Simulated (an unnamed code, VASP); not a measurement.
# P in VASP and in the unnamed code

INCAR

```
  PREC = Accurate
  ENCUT = 520
  EDIFF = 1E-6
  ISMEAR = -1
  SIGMA = 0.1
  LREAL = False
  LASPH = True
  NELM = 60
  ALGO = Normal
  ISIF = 2
  LWAVE = False
  LCHARG = True
  LELF = True
  LVHAR = True
  NBANDS = 14
```

KPOINTS

```
Automatic mesh
0
Gamma
  9 9 14
```

The input POSCAR:

```
P
1.0
    4.5473023874      0.0000000000      0.0000000000
   -2.2736511937      3.9380793861      0.0000000000
    0.0000000000      0.0000000000      2.5723719553
P
3
Direct
    0.0000000000      0.0000000000      0.0000000000
    0.3333333333      0.6666666667      0.5000000000
    0.6666666667      0.3333333333      0.5000000000
```

Input for the unnamed code:

```yaml
crystal:
  lattice:
    - [4.5473023874, 0.0, 0.0]
    - [-2.2736511937, 3.9380793861, 0.0]
    - [0.0, 0.0, 2.5723719553]
  atoms:
    - { symbol: P, position: [0.0, 0.0, 0.0] }
    - { symbol: P, position: [0.3333333333, 0.6666666667, 0.5] }
    - { symbol: P, position: [0.6666666667, 0.3333333333, 0.5] }
hamiltonian:
  xc: lda
  pseudopotentials:
    kind: paw
    paw:
      P: "pseudopotentials/P.paw"
basis:
  ecutwfc: 420
  fft_grid_basis: typed
kpoints:
  mp_grid: { grid: [9, 9, 14], shift: [0, 0, 0] }
magnetization:
  spin_polarized: false
scf:
  occupations: { method: fermi_dirac, width: 0.1 }
  lower_state_search: "off"
output:
  stress: true
  write_density: true
  write_potential: true
  elf: true
  volumetric_format: npy
```

Alike in both runs: task single point; functional LDA; k mesh 9 × 9 × 14; occupations fermi-dirac, width 0.1 eV; no spin polarisation.

```csv
,VASP,unnamed code
version,VASP 6.6.1,unnamed code
potentials or method,"VASP PAW LDA potentials, release 64 (P), cutoff 520 eV","plane waves (420 eV) with PAW, scalar-relativistic"
valence electrons in the cell,15,15
```

VASP gave:

| Property | Result |
| --- | --- |
| pressure (GPa) | -10.0 |
| traceless stress, the component that is largest in VASP (GPa) | -1.28 |

What did the unnamed code give for the same quantities?

Pressure (GPa): -9.9; traceless stress, the component that is largest in VASP (GPa): -1.27.

LDA's correlation is that of Perdew and Zunger in VASP and of Perdew and Wang (1992) in the unnamed code.

Cost of the runs:

- unnamed code: 1.6 s of wall time on 2 threads of an Intel Xeon 6975P-C (Granite Rapids).

Each run was timed once on a host shared with other jobs, which can slow it. A time includes anything else that the run computed. The unnamed code was a development build. These times show the scale of the cost.
